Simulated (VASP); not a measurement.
# GaMo (P4/mmm) in VASP: further runs

GaMo is run at these levels: PBE; tasks: relaxation of cell and atoms.

All numbers are computed with VASP 6.6.1; they aren't measurements. Logs are shortened: lines on timing, memory, paths and dates and some standing lists are left out, and cuts for length are marked.

## (1) The cell of the first run

The structure is tetragonal, space group P4/mmm (No. 123). The conventional cell has a = 3.333 Å, b = 3.333 Å, c = 3.276 Å, α = 90.00°, β = 90.00°, γ = 90.00°. Within 2.2 Å of Ga (site symmetry 4/mmm) lie 2 Mo at 1.64 Å. Within 2.2 Å of Mo (site symmetry 4/mmm) lie 2 Ga at 1.64 Å.

The cell was generated, and may not be a known phase.

## (2) Relaxation of cell and atoms, PBE

INCAR reads:

```
SYSTEM = GaMo
PREC = Accurate
ENCUT = 600
EDIFF = 1E-6
ISMEAR = 0
SIGMA = 0.2
LREAL = .FALSE.
LASPH = .TRUE.
NELM = 60
ALGO = Normal
ISIF = 3
LWAVE = .FALSE.
LCHARG = .FALSE.
GGA = PE
IBRION = 2
NSW = 36
EDIFFG = -0.08
```

KPOINTS reads:

```
regular mesh
0
G
  6 6 6
  0 0 0
```

POSCAR reads:

```
GaMo
1.0
    3.3333241400      0.0000000000      0.0000000000
    0.0000000000      3.3333241400      0.0000000000
    0.0000000000      0.0000000000      3.2759076700
Ga Mo
1 1
Direct
    0.5000000000      0.5000000000      0.0000000000
    0.5000000000      0.5000000000      0.5000000000
```

Potentials or basis: VASP PAW PBE potentials, release 64 (Ga_d, Mo_sv).

Command:

```console
$ cat potpaw_PBE.64/Ga_d/POTCAR potpaw_PBE.64/Mo_sv/POTCAR > POTCAR
$ mpirun -np 1 vasp_std > vasp.out
```

OUTCAR:

```text
SYSTEM = GaMo
   PREC = Accurate
   ENCUT = 600
   EDIFF = 1E-6
   ISMEAR = 0
   LREAL = .FALSE.
   LASPH = .TRUE.
   NELM = 60
   ISIF = 3
   GGA = PE
   IBRION = 2
   NSW = 36
   EDIFFG = -0.08

 ion  position               nearest neighbor table
   1  0.500  0.500  0.000-   2 1.64   2 1.64
   2  0.500  0.500  0.500-   1 1.64   1 1.64

  LATTYP: Found a simple tetragonal cell.
 ALAT       =     3.3333241400
 C/A-ratio  =     0.9827750115

  Lattice vectors:

 A1 = (   3.3333241400,   0.0000000000,   0.0000000000)
 A2 = (   0.0000000000,   3.3333241400,   0.0000000000)
 A3 = (   0.0000000000,   0.0000000000,   3.2759076700)

Analysis of symmetry for initial positions (statically):
=====================================================================
 Subroutine PRICEL returns:
 Original cell was already a primitive cell.

 Routine SETGRP: Setting up the symmetry group for a
 simple tetragonal supercell.

 Subroutine GETGRP returns: Found 16 space group operations
 (whereof 16 operations were pure point group operations)
 out of a pool of 16 trial point group operations.

The static configuration has the point symmetry D_4h.

Analysis of symmetry for dynamics (positions and initial velocities):
=====================================================================
 Subroutine PRICEL returns:
 Original cell was already a primitive cell.

 Routine SETGRP: Setting up the symmetry group for a
 simple tetragonal supercell.

 Subroutine GETGRP returns: Found 16 space group operations
 (whereof 16 operations were pure point group operations)
 out of a pool of 16 trial point group operations.

The dynamic configuration has the point symmetry D_4h.

 Subroutine INISYM returns: Found 16 space group operations
 (whereof 16 operations are pure point group operations),
 and found     1 'primitive' translations

----------------------------------------------------------------------------------------

                                     Primitive cell

  volume of cell :      36.3988

  direct lattice vectors                    reciprocal lattice vectors
     3.333324140  0.000000000  0.000000000     0.300000827  0.000000000  0.000000000
     0.000000000  3.333324140  0.000000000     0.000000000  0.300000827  0.000000000
     0.000000000  0.000000000  3.275907670     0.000000000  0.000000000  0.305258909

  length of vectors
     3.333324140  3.333324140  3.275907670     0.300000827  0.300000827  0.305258909

  position of ions in fractional coordinates (direct lattice)
     0.500000000  0.500000000  0.000000000
     0.500000000  0.500000000  0.500000000

  ion indices of the primitive-cell ions
   primitive index   ion index
                 1           1
                 2           2

----------------------------------------------------------------------------------------

 KPOINTS: regular mesh

Automatic generation of k-mesh.
 Grid dimensions read from file:
 generate k-points for:    6    6    6

 Generating k-lattice:

  Cartesian coordinates                     Fractional coordinates (reciprocal lattice)
     0.050000138  0.000000000  0.000000000     0.166666667  0.000000000  0.000000000
     0.000000000  0.050000138  0.000000000     0.000000000  0.166666667  0.000000000
     0.000000000  0.000000000  0.050876485     0.000000000  0.000000000  0.166666667

  Length of vectors
     0.050000138  0.050000138  0.050876485

  Shift w.r.t. Gamma in fractional coordinates (k-lattice)
     0.000000000  0.000000000  0.000000000

 Subroutine IBZKPT returns following result:
 ===========================================

 Found     40 irreducible k-points:

 Following reciprocal coordinates:
            Coordinates               Weight
  0.000000  0.000000  0.000000      1.000000
  0.166667  0.000000  0.000000      4.000000
  0.333333  0.000000  0.000000      4.000000
  0.500000  0.000000  0.000000      2.000000
  0.166667  0.166667  0.000000      4.000000
  0.333333  0.166667  0.000000      8.000000
[... 16 lines left out ...]
  0.333333  0.000000  0.333333      8.000000
  0.500000  0.000000  0.333333      4.000000
 [... further k-points ...]
   k-points           NKPTS =     40   k-points in BZ     NKDIM =     40   number of bands    NBANDS=     17
   number of dos      NEDOS =    301   number of ions     NIONS =      2
   total plane-waves  NPLWV =  21952
   dimension x,y,z NGX =    28 NGY =   28 NGZ =   28
   dimension x,y,z NGXF=    56 NGYF=   56 NGZF=   56
   ions per type =               1   1
   NGX,Y,Z   is equivalent  to a cutoff of  13.96, 13.96, 14.21 a.u.
   NGXF,Y,Z  is equivalent  to a cutoff of  27.93, 27.93, 28.42 a.u.
 SYSTEM =  GaMo
   PREC   = accura    normal or accurate (medium, high low for compatibility)
   ISTART =      0    job   : 0-new  1-cont  2-samecut
   ICHARG =      2    charge: 1-file 2-atom 10-const
   ISPIN  =      1    spin polarized calculation?
   LNONCOLLINEAR =      F non collinear calculations
   LSORBIT =      F    spin-orbit coupling
   LASPH  =      T    aspherical Exc in radial PAW
   ENCUT  =  600.0 eV  44.10 Ry    6.64 a.u.   6.66  6.66  6.54*2*pi/ulx,y,z
   NELM   =     60;   NELMIN=  2; NELMDL= -5     # of ELM steps
   EDIFF  = 0.1E-05   stopping-criterion for ELM
   LREAL  =      F    real-space projection
   EDIFFG = -.8E-01   stopping-criterion for IOM
   NSW    =     36    number of steps for IOM
   IBRION =      2    ionic relax: 0-MD 1-quasi-New 2-CG
   NFREE  =      1    steps in history (QN), initial steepest desc. (CG)
   ISIF   =      3    stress and relaxation
   ISYM   =      2    0-nonsym 1-usesym 2-fastsym
   POTIM  = 0.5000    time-step for ionic-motion
   TEBEG  =    0.0;   TEEND  =   0.0 temperature during run
   PSTRESS=    0.0 pullay stress
   NELECT =      27.0000    total number of electrons
   NUPDOWN=      -1.0000    fix difference up-down
   EMIN   =  10.00;   EMAX   =-10.00  energy-range for DOS
   EFERMI =   0.00;   METHOD = LEGACY
   ISMEAR =     0;   SIGMA  =   0.20  broadening in eV -4-tet -1-fermi 0-gaus
   EFERMI_NEDOS =   21; number of points for ismear=-14 and -15
   IALGO  =     38    algorithm
   IMIX   =      4    mixing-type and parameters
     AMIX     =   0.40;   BMIX     =  1.00
     AMIX_MAG =   1.60;   BMIX_MAG =  1.00
  volume/ion in A,a.u.               =      18.20       122.82
  Fermi-wavevector in a.u.,A,eV,Ry     =   1.481951  2.800481 29.880825  2.196179
  Thomas-Fermi vector in A             =   2.595798
   LORBIT       =      0    0 simple, 1 ext, 2 COOP (PROOUT), +10 PAW based schemes
   GGA     = PE    functional components
   LHFCALC =     F    Hartree Fock is set to
   AEXX    =    0.0000 exact exchange contribution
   IVDW    =     0    specifies the selected vdW correction
   LEPSILON=     F    determine dielectric tensor
   LRPA    =     F    only Hartree local field effects (RPA)
 conjugate gradient relaxation of ions
 non-spin polarized calculation
 Gauss-broadening in eV      SIGMA  =   0.20
  energy-cutoff  :      600.00
  volume of cell :       36.40
 maximum number of plane-waves:      1233
 NGX is ok and might be reduce to    28

--------------------------------------- Ionic step        1  -------------------------------------------

 number of electron      27.0000005 magnetization

 Free energy of the ion-electron system (eV)
  ---------------------------------------------------
  ext. energy  EPLUGINS =         0.00000000
  ---------------------------------------------------
  free energy    TOTEN  =        10.56826506 eV

  energy without entropy =       10.60330272  energy(sigma->0) =       10.58578389

------------------------ aborting loop because EDIFF is reached ----------------------------------------

  FORCE on cell =-STRESS in cart. coord.  units (eV):
  Direction    XX          YY          ZZ          XY          YZ          ZX
  --------------------------------------------------------------------------------------
  -------------------------------------------------------------------------------------
  Total       -3.8106368     -3.8106368    127.8742929      0.0000000      0.0000000      0.0000000
  in kB     -167.7341094   -167.7341094   5628.6867483      0.0000000      0.0000000      0.0000000
  external PRESSURE =    1764.4061765 kB  Pullay stress =       0.0000000 kB
[... 89 lines left out ...]
  FREE ENERGIE OF THE ION-ELECTRON SYSTEM (eV)
  ---------------------------------------------------
  free  energy   TOTEN  =       -10.2497076165 eV

  energy  without entropy=      -10.1967427781  energy(sigma->0) =      -10.22322520

 E-fermi :   3.6545     XC(G=0):  -9.6875

 val. band max:        3.6500195802   @ k =   0.1667   0.1667   0.5000
 cond. band min:       3.6770695505   @ k =   0.3333   0.0000   0.5000
 fundamental gap:      0.0270499703
 Fermi energy:         3.6544661853

 k-point     1 :       0.0000    0.0000    0.0000
  band No.  band energies     occupation
      1     -57.3125      2.00000
      2     -31.3656      2.00000
      3     -31.2748      2.00000
      4     -31.2748      2.00000
      5     -10.8813      2.00000
      6     -10.8437      2.00000
[... 9 lines left out ...]
     16       5.1808      0.00000
     17       6.6237      0.00000
[... 443 lines left out ...]
      1     -57.3015      2.00000
      2     -31.4247      2.00000
      3     -31.3540      2.00000
      4     -31.2627      2.00000
      5     -10.8343      2.00000
      6     -10.7944      2.00000
[... 9 lines left out ...]
     16       4.3728      0.00000
     17       6.3718      0.00000

 [... further k-points ...]

[... ionic steps 4 to 8 ...]

--------------------------------------- Ionic step        9  -------------------------------------------

 number of electron      27.0000021 magnetization

------------------------ aborting loop because EDIFF is reached ----------------------------------------

  FORCE on cell =-STRESS in cart. coord.  units (eV):
  Direction    XX          YY          ZZ          XY          YZ          ZX
  --------------------------------------------------------------------------------------
  -------------------------------------------------------------------------------------
  Total       -0.0655823     -0.0655823      0.5153148      0.0000000     -0.0000000      0.0000000
  in kB       -2.9599632     -2.9599632     23.2580046      0.0000000     -0.0000000      0.0000000
  external PRESSURE =       5.7793594 kB  Pullay stress =       0.0000000 kB
[... 57 lines left out ...]
  energy  without entropy=      -12.5059189569  energy(sigma->0) =      -12.51952010

--------------------------------------- Ionic step       11  -------------------------------------------

 number of electron      27.0000011 magnetization

 Free energy of the ion-electron system (eV)
  ---------------------------------------------------
  ext. energy  EPLUGINS =         0.00000000
  ---------------------------------------------------
  free energy    TOTEN  =       -12.53398531 eV

  energy without entropy =      -12.50660822  energy(sigma->0) =      -12.52029677

 E-fermi :   8.1096     XC(G=0): -11.8766

 val. band max:        8.0660080551   @ k =   0.3333   0.0000   0.3333
 cond. band min:       8.1685368987   @ k =   0.5000   0.1667   0.1667
 fundamental gap:      0.1025288435
 Fermi energy:         8.1095834189

 k-point     1 :       0.0000    0.0000    0.0000
  band No.  band energies     occupation
      1     -52.8146      2.00000
      2     -26.9989      2.00000
      3     -26.1250      2.00000
      4     -26.1250      2.00000
      5      -7.2277      2.00000
      6      -6.9949      2.00000
[... 9 lines left out ...]
     16      10.2131      0.00000
     17      12.1310      0.00000
[... 443 lines left out ...]
      1     -52.6333      2.00000
      2     -27.4867      2.00000
      3     -26.8347      2.00000
      4     -26.0000      2.00000
      5      -7.0514      2.00000
      6      -6.8829      2.00000
[... 9 lines left out ...]
     16      10.3554      0.00000
     17      10.6803      0.00000

 [... further k-points ...]

------------------------ aborting loop because EDIFF is reached ----------------------------------------

  FORCE on cell =-STRESS in cart. coord.  units (eV):
  Direction    XX          YY          ZZ          XY          YZ          ZX
  --------------------------------------------------------------------------------------
  -------------------------------------------------------------------------------------
  Total       -0.0686787     -0.0686787      0.0037632      0.0000000     -0.0000000     -0.0000000
  in kB       -3.0820172     -3.0820172      0.1688770      0.0000000     -0.0000000     -0.0000000
  external PRESSURE =      -1.9983858 kB  Pullay stress =       0.0000000 kB
[... 17 lines left out ...]
  FREE ENERGIE OF THE ION-ELECTRON SYSTEM (eV)
  ---------------------------------------------------
  free  energy   TOTEN  =       -12.5339853117 eV

  energy  without entropy=      -12.5066082208  energy(sigma->0) =      -12.52029677

 reached required accuracy - stopping structural energy minimisation
```

Wall time 5.7 min (1 thread of Intel Xeon Platinum 8259CL at 2.50GHz (Skylake/Cascade Lake), shared host); peak memory 0.19 GiB.

Results:

```
Free energy                           : -12.5340 eV
Relaxed volume                        : 17.85 Å³/atom
Relaxed cell                          : a = 2.616 Å, b = 2.616 Å, c = 5.219 Å, α = 90.00°, β = 90.00°, γ = 90.00°
Space group after relaxing (to 0.1 Å) : P4/mmm (No. 123)
Pressure after relaxing               : -0.2 GPa
Band gap on the k mesh                : zero (an odd number of electrons rules out a gap without spin polarisation)
```

Final structure:
```cif
data_structure
_symmetry_space_group_name_H-M 'P 1'
_symmetry_Int_Tables_number 1
_cell_length_a 2.6156
_cell_length_b 2.6156
_cell_length_c 5.2187
_cell_angle_alpha 90.000
_cell_angle_beta 90.000
_cell_angle_gamma 90.000
_cell_volume 35.70
loop_
_atom_site_label
_atom_site_type_symbol
_atom_site_fract_x
_atom_site_fract_y
_atom_site_fract_z
_atom_site_occupancy
Ga1 Ga 0.50000 0.50000 0.00000 1
Mo1 Mo 0.50000 0.50000 0.50000 1
```

Caveat: a cell axis changed by over 15 % at a fixed basis, so the end point is rough.

## (3) Relaxation of cell and atoms, PBE

This run uses another cell than the first one, of 19.64 Å³/atom.

INCAR reads:

```
  PREC = Accurate
  ENCUT = 600
  EDIFF = 1E-6
  ISMEAR = 0
  SIGMA = 0.2
  LREAL = F
  LASPH = T
  NELM = 60
  ALGO = Normal
  ISIF = 3
  LWAVE = F
  LCHARG = F
  GGA = PE
  IBRION = 2
  NSW = 36
  EDIFFG = -0.08
```

KPOINTS reads:

```
regular mesh
0
Gamma
  6 6 5
```

POSCAR reads:

```
GaMo
1.0
    3.0285576800      0.0000000000      0.0000000000
    0.0000000000      3.0285576800      0.0000000000
    0.0000000000      0.0000000000      4.2827847100
Ga Mo
1 1
Direct
    0.5000000000      0.5000000000      0.5000000000
    0.0000000000      0.0000000000      0.0000000000
```

Potentials or basis: VASP PAW PBE potentials, release 64 (Ga_d, Mo_sv).

Command:

```console
$ cat potpaw_PBE.64/Ga_d/POTCAR potpaw_PBE.64/Mo_sv/POTCAR > POTCAR
$ mpirun -np 1 vasp_std > vasp.out
```

Run time: 1.8 min. Hardware: 1 thread of Intel Xeon 8481C, shared host; peak memory 0.18 GiB.

It converged, with:

```
Free energy                           : -13.5741 eV
Relaxed volume                        : 15.42 Å³/atom
Relaxed cell                          : a = 2.724 Å, b = 2.724 Å, c = 4.158 Å, α = 90.00°, β = 90.00°, γ = 90.00°
Space group after relaxing (to 0.1 Å) : P4/mmm (No. 123)
Energy gained by relaxing             : 421.5 meV/atom
Ionic steps                           : 11
Pressure after relaxing               : 0.0 GPa
Band gap on the k mesh                : zero (an odd number of electrons rules out a gap without spin polarisation)
```

Step by step:
```
step  energy change (eV)  largest force (eV/Å)  pressure (GPa)  volume (Å³)
   1              0.0000                0.0000          -24.07        39.28
   2              0.1110                0.0000           61.29        24.77
   3             -0.8218                0.0000           -1.36        31.03
   4             -0.8232                0.0000           -0.24        30.82
   5             -0.8233                0.0000            0.68        30.66
   6             -0.8342                0.0000            0.61        30.68
   7             -0.8410                0.0000            1.19        30.67
   8             -0.8425                0.0000            0.91        30.68
   9             -0.8425                0.0000            0.95        30.68
  10             -0.8410                0.0000           -1.83        31.19
  11             -0.8430                0.0000            0.03        30.85
```

Final structure:
```cif
data_structure
_symmetry_space_group_name_H-M 'P 1'
_symmetry_Int_Tables_number 1
_cell_length_a 2.7237
_cell_length_b 2.7237
_cell_length_c 4.1579
_cell_angle_alpha 90.000
_cell_angle_beta 90.000
_cell_angle_gamma 90.000
_cell_volume 30.85
loop_
_atom_site_label
_atom_site_type_symbol
_atom_site_fract_x
_atom_site_fract_y
_atom_site_fract_z
_atom_site_occupancy
Ga1 Ga 0.50000 0.50000 0.50000 1
Mo1 Mo 0.00000 0.00000 0.00000 1
```

Levels at points of the mesh, in eV from the Fermi level:
| k point | band 9 | band 10 | band 11 | band 12 | band 13 | band 14 | band 15 | band 16 | band 17 |
| --- | --- | --- | --- | --- | --- | --- | --- | --- | --- |
| (0.00, 0.00, 0.00) | -14.85 | -11.03 | -4.03 | -3.75 | -1.50 | 1.20 | 1.20 | 2.80 | 5.97 |
| (0.50, 0.00, 0.00) | -14.85 | -5.97 | -5.82 | -4.32 | -2.83 | 0.05 | 1.63 | 4.54 | 5.19 |
| (0.50, 0.50, 0.00) | -14.70 | -5.76 | -2.02 | -2.02 | -0.99 | -0.99 | -0.87 | 2.67 | 4.51 |

Caveat: the volume moved by over 15 % at a fixed basis, so the end points are rough.

The gap in the log of VASP goes by the Fermi energy; the results here count the filled bands.